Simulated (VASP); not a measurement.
# SnSe2 (P-3m1) in VASP: settings compared

The runs below take SnSe2 through single point, with PBE, LDA, PBEsol.

Program: VASP 6.6.1. These are calculated values, not measurements. Logs are shortened: lines on timing, memory, paths and dates and some standing lists are left out, and cuts for length are marked.

## 1. The cell of the first run

Symmetry: P-3m1, No. 164, trigonal system. The conventional cell has a = 3.825 Å, b = 3.825 Å, c = 6.227 Å, α = 90.00°, β = 90.00°, γ = 120.00°. Within 3.6 Å of Sn (site symmetry -3m) lie 6 Se at 2.71 Å. Within 3.6 Å of Se (site symmetry 3m) lie 3 Sn at 2.71 Å.

## 2. Single point, PBE

File INCAR:

```
SYSTEM = SnSe2
PREC = Accurate
ENCUT = 500
EDIFF = 1E-6
ISMEAR = 0
SIGMA = 0.01
LREAL = .False.
LASPH = .True.
NELM = 120
ALGO = Normal
ISIF = 2
LWAVE = .False.
LCHARG = .False.
GGA = PE
NBANDS = 20
GGA_COMPAT = .False.
```

File KPOINTS:

```
regular mesh
0
Gamma
  6 6 4
  0 0 0
```

File POSCAR:

```
SnSe2
1.0
    3.8251493193      0.0000000000      0.0000000000
   -1.9125746596      3.3126764838      0.0000000000
    0.0000000000      0.0000000000      6.2270792392
Sn Se
1 2
Direct
    0.0000000000      0.0000000000      0.0000000000
    0.3333333333      0.6666666667      0.2530782152
    0.6666666667      0.3333333333      0.7469217848
```

Potentials or basis: VASP PAW PBE potentials, release 64 (Sn_d, Se).

Run with:

```sh
> cat potpaw_PBE.64/Sn_d/POTCAR potpaw_PBE.64/Se/POTCAR > POTCAR
> mpirun -np 1 vasp_std > vasp.out
```

OUTCAR:

```text
SYSTEM = SnSe2
   PREC = Accurate
   ENCUT = 500
   EDIFF = 1E-6
   ISMEAR = 0
   LREAL = .False.
   LASPH = .True.
   NELM = 120
   ISIF = 2
   GGA = PE

 ion  position               nearest neighbor table
   1  0.000  0.000  0.000-   2 2.71   3 2.71   2 2.71   3 2.71   3 2.71   2 2.71
   2  0.333  0.667  0.253-   1 2.71   1 2.71   1 2.71
   3  0.667  0.333  0.747-   1 2.71   1 2.71   1 2.71

  LATTYP: Found a hexagonal cell.
 ALAT       =     3.8251493193
 C/A-ratio  =     1.6279310216

  Lattice vectors:

 A1 = (   3.8251493193,   0.0000000000,   0.0000000000)
 A2 = (  -1.9125746596,   3.3126764838,   0.0000000000)
 A3 = (   0.0000000000,   0.0000000000,   6.2270792392)

Analysis of symmetry for initial positions (statically):
=====================================================================
 Subroutine PRICEL returns:
 Original cell was already a primitive cell.

 Routine SETGRP: Setting up the symmetry group for a
 hexagonal supercell.

 Subroutine GETGRP returns: Found 12 space group operations
 (whereof 12 operations were pure point group operations)
 out of a pool of 24 trial point group operations.

The static configuration has the point symmetry D_3d.

Analysis of symmetry for dynamics (positions and initial velocities):
=====================================================================
 Subroutine PRICEL returns:
 Original cell was already a primitive cell.

 Routine SETGRP: Setting up the symmetry group for a
 hexagonal supercell.

 Subroutine GETGRP returns: Found 12 space group operations
 (whereof 12 operations were pure point group operations)
 out of a pool of 24 trial point group operations.

The dynamic configuration has the point symmetry D_3d.

 Subroutine INISYM returns: Found 12 space group operations
 (whereof 12 operations are pure point group operations),
 and found     1 'primitive' translations

----------------------------------------------------------------------------------------

                                     Primitive cell

  volume of cell :      78.9063

  direct lattice vectors                    reciprocal lattice vectors
     3.825149319  0.000000000  0.000000000     0.261427703  0.150935355  0.000000000
    -1.912574660  3.312676484  0.000000000     0.000000000  0.301870709  0.000000000
     0.000000000  0.000000000  6.227079239     0.000000000  0.000000000  0.160588931

  length of vectors
     3.825149319  3.825149319  6.227079239     0.301870709  0.301870709  0.160588931

  position of ions in fractional coordinates (direct lattice)
     0.000000000  0.000000000  0.000000000
     0.333333333  0.666666667  0.253078215
     0.666666667  0.333333333  0.746921785

  ion indices of the primitive-cell ions
   primitive index   ion index
                 1           1
                 2           2
                 3           3

----------------------------------------------------------------------------------------

 KPOINTS: regular mesh

Automatic generation of k-mesh.
 Grid dimensions read from file:
 generate k-points for:    6    6    4

 Generating k-lattice:

  Cartesian coordinates                     Fractional coordinates (reciprocal lattice)
     0.043571284  0.025155892  0.000000000     0.166666667  0.000000000  0.000000000
     0.000000000  0.050311785  0.000000000     0.000000000  0.166666667  0.000000000
     0.000000000  0.000000000  0.040147233     0.000000000  0.000000000  0.250000000

  Length of vectors
     0.050311785  0.050311785  0.040147233

  Shift w.r.t. Gamma in fractional coordinates (k-lattice)
     0.000000000  0.000000000  0.000000000

 Subroutine IBZKPT returns following result:
 ===========================================

 Found     24 irreducible k-points:

 Following reciprocal coordinates:
            Coordinates               Weight
  0.000000  0.000000  0.000000      1.000000
  0.166667  0.000000  0.000000      6.000000
  0.333333  0.000000  0.000000      6.000000
  0.500000 -0.000000  0.000000      3.000000
  0.166667  0.166667  0.000000      6.000000
  0.333333  0.166667  0.000000     12.000000
[... 16 lines left out ...]
  0.333333  0.166667  0.500000     12.000000
  0.333333  0.333333  0.500000      2.000000
   k-points           NKPTS =     24   k-points in BZ     NKDIM =     24   number of bands    NBANDS=     20
   number of dos      NEDOS =    301   number of ions     NIONS =      3
   total plane-waves  NPLWV =  37632
   dimension x,y,z NGX =    28 NGY =   28 NGZ =   48
   dimension x,y,z NGXF=    56 NGYF=   56 NGZF=   96
   ions per type =               1   2
   NGX,Y,Z   is equivalent  to a cutoff of  12.17, 12.17, 12.81 a.u.
   NGXF,Y,Z  is equivalent  to a cutoff of  24.34, 24.34, 25.63 a.u.
 SYSTEM =  SnSe2
   PREC   = accura    normal or accurate (medium, high low for compatibility)
   ISTART =      0    job   : 0-new  1-cont  2-samecut
   ICHARG =      2    charge: 1-file 2-atom 10-const
   ISPIN  =      1    spin polarized calculation?
   LNONCOLLINEAR =      F non collinear calculations
   LSORBIT =      F    spin-orbit coupling
   LASPH  =      T    aspherical Exc in radial PAW
   ENCUT  =  500.0 eV  36.75 Ry    6.06 a.u.   6.97  6.97 11.35*2*pi/ulx,y,z
   NELM   =    120;   NELMIN=  2; NELMDL= -5     # of ELM steps
   EDIFF  = 0.1E-05   stopping-criterion for ELM
   LREAL  =      F    real-space projection
   EDIFFG = 0.1E-04   stopping-criterion for IOM
   NSW    =      0    number of steps for IOM
   IBRION =     -1    ionic relax: 0-MD 1-quasi-New 2-CG
   NFREE  =      0    steps in history (QN), initial steepest desc. (CG)
   ISIF   =      2    stress and relaxation
   ISYM   =      2    0-nonsym 1-usesym 2-fastsym
   POTIM  = 0.5000    time-step for ionic-motion
   TEBEG  =    0.0;   TEEND  =   0.0 temperature during run
   PSTRESS=    0.0 pullay stress
   NELECT =      26.0000    total number of electrons
   NUPDOWN=      -1.0000    fix difference up-down
   EMIN   =  10.00;   EMAX   =-10.00  energy-range for DOS
   EFERMI =   0.00;   METHOD = LEGACY
   ISMEAR =     0;   SIGMA  =   0.01  broadening in eV -4-tet -1-fermi 0-gaus
   EFERMI_NEDOS =   21; number of points for ismear=-14 and -15
   IALGO  =     38    algorithm
   IMIX   =      4    mixing-type and parameters
     AMIX     =   0.40;   BMIX     =  1.00
     AMIX_MAG =   1.60;   BMIX_MAG =  1.00
  volume/ion in A,a.u.               =      26.30       177.50
  Fermi-wavevector in a.u.,A,eV,Ry     =   1.130738  2.136785 17.395981  1.278569
  Thomas-Fermi vector in A             =   2.267435
   LORBIT       =      0    0 simple, 1 ext, 2 COOP (PROOUT), +10 PAW based schemes
   GGA     = PE    functional components
   LHFCALC =     F    Hartree Fock is set to
   AEXX    =    0.0000 exact exchange contribution
   IVDW    =     0    specifies the selected vdW correction
   LEPSILON=     F    determine dielectric tensor
   LRPA    =     F    only Hartree local field effects (RPA)
 non-spin polarized calculation
 Gauss-broadening in eV      SIGMA  =   0.01
  energy-cutoff  :      500.00
  volume of cell :       78.91
 maximum number of plane-waves:      2020
   NGX = 13   NGY = 13   NGZ = 23

 number of electron      26.0000000 magnetization

 Free energy of the ion-electron system (eV)
  ---------------------------------------------------
  ext. energy  EPLUGINS =         0.00000000
  ---------------------------------------------------
  free energy    TOTEN  =       -11.81276325 eV

  energy without entropy =      -11.81276325  energy(sigma->0) =      -11.81276325

 E-fermi :   3.9479     XC(G=0):  -9.3733

 val. band max:        3.8922522058   @ k =   0.1667   0.0000   0.0000
 cond. band min:       4.6789608155   @ k =   0.5000  -0.0000   0.5000
 fundamental gap:      0.7867086097
 Fermi energy:         3.9479326499

 k-point     1 :       0.0000    0.0000    0.0000
  band No.  band energies     occupation
      1     -17.2886      2.00000
      2     -17.2886      2.00000
      3     -17.2529      2.00000
      4     -17.2407      2.00000
      5     -17.2407      2.00000
      6      -9.8292      2.00000
[... 12 lines left out ...]
     19      12.9312      0.00000
     20      12.9312      0.00000

 k-point     2 :       0.1667    0.0000    0.0000
  band No.  band energies     occupation
      1     -17.3000      2.00000
      2     -17.2798      2.00000
      3     -17.2487      2.00000
      4     -17.2436      2.00000
      5     -17.2392      2.00000
      6      -9.5636      2.00000
[... 12 lines left out ...]
     19      12.1865      0.00000
     20      13.2083      0.00000

 k-point     3 :       0.3333    0.0000    0.0000
  band No.  band energies     occupation
      1     -17.3263      2.00000
      2     -17.2694      2.00000
      3     -17.2585      2.00000
      4     -17.2287      2.00000
      5     -17.2275      2.00000
      6      -8.8592      2.00000
[... 12 lines left out ...]
     19      12.9449      0.00000
     20      13.7018      0.00000

 k-point     4 :       0.5000   -0.0000    0.0000
  band No.  band energies     occupation
      1     -17.3402      2.00000
      2     -17.2678      2.00000
      3     -17.2631      2.00000
      4     -17.2197      2.00000
      5     -17.2189      2.00000
      6      -8.2564      2.00000
[... 12 lines left out ...]
     19      13.8498      0.00000
     20      14.5455      0.00000

 k-point     5 :       0.1667    0.1667    0.0000
  band No.  band energies     occupation
      1     -17.3132      2.00000
      2     -17.2771      2.00000
      3     -17.2514      2.00000
      4     -17.2418      2.00000
      5     -17.2272      2.00000
      6      -9.0728      2.00000
[... 12 lines left out ...]
     19      10.9925      0.00000
     20      14.0412      0.00000
[... 353 lines left out ...]
      6      -8.1589      2.00000
[... 12 lines left out ...]
     19      13.5379      0.00000
     20      14.5504      0.00000

 k-point    22 :       0.1667    0.1667    0.5000
  band No.  band energies     occupation
      1     -17.3134      2.00000
      2     -17.2771      2.00000
      3     -17.2514      2.00000
      4     -17.2417      2.00000
      5     -17.2272      2.00000
      6      -8.9122      2.00000
[... 12 lines left out ...]
     19      11.9646      0.00000
     20      13.0872      0.00000

 k-point    23 :       0.3333    0.1667    0.5000
  band No.  band energies     occupation
      1     -17.3264      2.00000
      2     -17.2792      2.00000
      3     -17.2551      2.00000
      4     -17.2307      2.00000
      5     -17.2190      2.00000
      6      -8.2182      2.00000
[... 12 lines left out ...]
     19      12.3261      0.00000
     20      13.6802      0.00000

 k-point    24 :       0.3333    0.3333    0.5000
  band No.  band energies     occupation
      1     -17.3046      2.00000
      2     -17.3046      2.00000
      3     -17.2396      2.00000
      4     -17.2396      2.00000
      5     -17.2222      2.00000
      6      -7.8182      2.00000
[... 12 lines left out ...]
     19      13.0859      0.00000
     20      13.0958      0.00000

------------------------ aborting loop because EDIFF is reached ----------------------------------------

  FORCE on cell =-STRESS in cart. coord.  units (eV):
  Direction    XX          YY          ZZ          XY          YZ          ZX
  --------------------------------------------------------------------------------------
  -------------------------------------------------------------------------------------
  Total        1.4804208      1.4804208      1.4809692      0.0000000      0.0000000     -0.0000000
  in kB       30.0596527     30.0596527     30.0707883      0.0000000      0.0000000     -0.0000000
  external PRESSURE =      30.0633646 kB  Pullay stress =       0.0000000 kB

 VOLUME and BASIS-vectors are now :
 -----------------------------------------------------------------------------
  energy-cutoff  :      500.00
  volume of cell :       78.91
      direct lattice vectors                 reciprocal lattice vectors
     3.825149319  0.000000000  0.000000000     0.261427703  0.150935355  0.000000000
    -1.912574660  3.312676484  0.000000000     0.000000000  0.301870709  0.000000000
     0.000000000  0.000000000  6.227079239     0.000000000  0.000000000  0.160588931

 POSITION                                       TOTAL-FORCE (eV/Angst)
 -----------------------------------------------------------------------------------
      0.00000      0.00000      0.00000         0.000000      0.000000      0.000000
     -0.00000      2.20845      1.57594        -0.000000     -0.000000      0.261658
      1.91257      1.10423      4.65114         0.000000      0.000000     -0.261658
 -----------------------------------------------------------------------------------
    total drift:                                0.000000     -0.000000      0.000000

  FREE ENERGIE OF THE ION-ELECTRON SYSTEM (eV)
  ---------------------------------------------------
  free  energy   TOTEN  =       -11.8127632473 eV

  energy  without entropy=      -11.8127632473  energy(sigma->0) =      -11.81276325
```

It took 16 s on 1 thread of Intel Xeon 8481C, shared host; peak memory 0.2 GiB.

What came out:

* Free energy: -11.8128 eV
* Pressure: 3.0 GPa
* Largest force: 0.262 eV/Å
* Band gap on the k mesh: 0.79 eV (least direct gap 1.12 eV)

Forces in eV/Å, atoms in the order of the input:
```
Sn   0.000  0.000  0.000
Se   0.000  0.000  0.262
Se   0.000  0.000 -0.262
```

Levels at points of the mesh, in eV from the valence-band top:
```
           k point  band 11  band 12  band 13  band 14  band 15  band 16
(0.00, 0.00, 0.00)    -0.25    -0.25    -0.07     1.05     3.11     4.70
(0.50, 0.00, 0.00)    -2.42    -1.20    -0.22     1.20     3.80     5.37
(0.00, 0.00, 0.50)    -0.61    -0.09    -0.09     2.49     3.03     4.44
(0.50, 0.00, 0.50)    -1.94    -0.78    -0.61     0.79     4.21     4.77
```

Caveat: the cell stands under pressure; semilocal functionals underestimate gaps, and a narrow one can read as zero; spin-orbit coupling is left out, which moves the levels of the heavy elements; this functional lacks dispersion, which binds layers or chains, so the pressure and a relaxed spacing across them are unreliable.

## 3. Single point, LDA

Changes to INCAR since step 2:

```diff
@@ -13,3 +13,2 @@
 LCHARG = .False.
-GGA = PE
 NBANDS = 20
```

File KPOINTS:

```
regular mesh
0
Gamma
  6 6 2
  0 0 0
```

POSCAR is that of step 2.

Potentials or basis: VASP PAW LDA potentials, release 64 (Sn_d, Se).

Run with:

```sh
> cat potpaw_LDA.64/Sn_d/POTCAR potpaw_LDA.64/Se/POTCAR > POTCAR
> mpirun -np 1 vasp_std > vasp.out
```

It took 13 s on 1 thread of Intel Xeon 8481C, shared host; peak memory 0.16 GiB.

Results (log left out):

```
Free energy            : -13.7649 eV
Pressure               : -1.5 GPa
Largest force          : 0.013 eV/Å
Band gap on the k mesh : 0.67 eV (least direct gap 0.93 eV)
```

Forces in eV/Å, atoms in the order of the input:
```
Sn   0.000  0.000  0.000
Se   0.000  0.000 -0.013
Se   0.000  0.000  0.013
```

Stress tensor (GPa, compression positive):
```
-1.40  0.00  0.00
 0.00 -1.40  0.00
 0.00  0.00 -1.54
```

Levels at points of the mesh, in eV from the valence-band top:
| k point | band 11 | band 12 | band 13 | band 14 | band 15 | band 16 |
| --- | --- | --- | --- | --- | --- | --- |
| (0.00, 0.00, 0.00) | -0.25 | -0.25 | -0.08 | 0.86 | 2.96 | 4.58 |
| (0.50, 0.00, 0.00) | -2.45 | -1.26 | -0.22 | 1.11 | 3.64 | 5.26 |
| (0.00, 0.00, 0.50) | -0.63 | -0.08 | -0.08 | 2.37 | 2.85 | 4.32 |
| (0.50, 0.00, 0.50) | -1.97 | -0.81 | -0.62 | 0.67 | 4.05 | 4.64 |

Caveat: the k points lie up to 0.50 Å⁻¹ apart; semilocal functionals underestimate gaps, and a narrow one can read as zero; spin-orbit coupling is left out, which moves the levels of the heavy elements. A k mesh can miss the band edges.

## 4. Single point, LDA

File INCAR:

```
SYSTEM = SnSe2
PREC = Accurate
ENCUT = 500
EDIFF = 1E-6
ISMEAR = 0
SIGMA = 0.01
LREAL = .FALSE.
LASPH = .TRUE.
NELM = 120
ALGO = Normal
ISIF = 2
LWAVE = .FALSE.
LCHARG = .TRUE.
GGA = CA
LELF = .TRUE.
LVHAR = .TRUE.
NBANDS = 20
GGA_COMPAT = .FALSE.
```

File KPOINTS:

```
regular mesh
0
G
  6 6 2
  0 0 0
```

POSCAR is that of step 3.

Run with:

```sh
> cat potpaw_LDA.64/Sn_d/POTCAR potpaw_LDA.64/Se/POTCAR > POTCAR
> mpirun -np 1 vasp_std > vasp.out
```

Wall time 14 s (1 thread of Intel Xeon 8481C, shared host); peak memory 0.16 GiB.

It converged, with:

```
Free energy            : -13.7649 eV
Pressure               : -1.5 GPa
Largest force          : 0.013 eV/Å
Band gap on the k mesh : 0.67 eV (least direct gap 0.93 eV)
```

Forces on the atoms (eV/Å):
```
Sn   0.000  0.000  0.000
Se   0.000  0.000 -0.013
Se   0.000  0.000  0.013
```

Stress tensor (GPa, compression positive):
```
-1.40  0.00  0.00
 0.00 -1.40  0.00
 0.00  0.00 -1.54
```

Levels at points of the mesh, in eV from the valence-band top:
```
           k point  band 10  band 11  band 12  band 13  band 14  band 15  band 16  band 17
(0.00, 0.00, 0.00)    -0.53    -0.25    -0.25    -0.08     0.86     2.96     4.58     4.58
(0.50, 0.00, 0.00)    -2.88    -2.45    -1.26    -0.22     1.11     3.64     5.26     5.30
(0.00, 0.00, 0.50)    -0.63    -0.63    -0.08    -0.08     2.37     2.85     4.32     4.32
(0.50, 0.00, 0.50)    -2.27    -1.97    -0.81    -0.62     0.67     4.05     4.64     5.77
```

Caveat: the k points lie up to 0.50 Å⁻¹ apart; semilocal functionals underestimate gaps, and a narrow one can read as zero; spin-orbit coupling is left out, which moves the levels of the heavy elements. A k mesh can miss the band edges.

[end of part 1 of 2]
